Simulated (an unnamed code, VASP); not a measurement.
AlAs: VASP beside the unnamed code

```xyz
2
Lattice="0.0145 2.8512 2.8232 2.8512 0.0145 2.8232 2.8657 2.8657 0.0000" Properties=species:S:1:pos:R:3 pbc="T T T"
Al    0.0000    0.0000    0.0045
As    1.4328    1.4328    1.4071
```

Change from the starting cell: strained cell.

Alike in both runs: task relaxation of the atoms; functional PBEsol; k mesh 8 × 8 × 8; occupations gaussian, width 0.02 eV; no spin polarisation.

```csv
,VASP,unnamed code
version,VASP 6.6.1,unnamed code
potentials or method,"VASP PAW PBE potentials, release 64 (Al, As), cutoff 450 eV","scalar-relativistic, plane waves, PAW"
valence electrons in the cell,8,18
```

|  | VASP | unnamed code | unnamed code less VASP |
| --- | --- | --- | --- |
| gap on the k mesh at the Fermi level, each at its own relaxed structure (eV) | 1.27 | 1.28 | +0.011 |

VASP's potentials were made for PBE, not for PBEsol. VASP's potentials hold 8 valence electrons a cell and the unnamed code's 18, so a difference there can come from the potentials and not from the codes. The unnamed code's warnings: stress scf threshold loose.

How long it took:

- unnamed code: 5.5 s of wall time on 4 threads of an Arm Neoverse N1, started by `dft run input.yaml --threads 4 --pin off --max-ram 8192MiB --backend cpu --events-out ev --progress --plain --runs-dir out`.

Each run was timed once on a shared host, so it is rough. The unnamed code's time covers its whole relaxation, of 2 steps. The unnamed code was a development build.
